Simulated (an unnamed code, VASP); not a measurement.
Two plane-wave programs on Al2O3

```
CELL_PARAMETERS angstrom
2.39880 1.38495 4.46271
-2.39880 1.38495 4.46271
0.00000 -2.76990 4.46271
ATOMIC_POSITIONS crystal
Al 0.00000 0.00000 0.00000
Al 0.50000 0.50000 0.50000
Al 0.69320 0.69320 0.69320
Al 0.30680 0.30680 0.30680
O 0.39604 0.10797 0.72036
O 0.89203 0.27964 0.60396
O 0.27964 0.60396 0.89203
O 0.72036 0.39604 0.10797
O 0.10797 0.72036 0.39604
O 0.60396 0.89203 0.27964
```

Alike in both runs: task single point; functional PBEsol; k mesh 4 × 4 × 4; no spin polarisation.

|  | VASP | unnamed code |
| --- | --- | --- |
| version | VASP 6.6.1 | unnamed code |
| potentials or method | VASP PAW PBE potentials, release 64 (Al, O) | plane waves, PAW |
| plane-wave cutoff (eV) | 520 | 420 |
| occupations | gaussian, width 0.01 eV | fixed |
| valence electrons in the cell | 48 | 48 |

|  | VASP | unnamed code | unnamed code less VASP |
| --- | --- | --- | --- |
| gap on the k mesh at the Fermi level (eV) | 5.98 | 5.97 | -0.009 |

VASP's potentials were made for PBE, not for PBEsol.

Time and hardware:

- unnamed code: 3.9 s of wall time on 1 thread of an Arm Neoverse V1.

Each run was timed once on a host shared with other jobs, which can slow it. A run may also have computed things that aren't shown. The unnamed code was a development build.
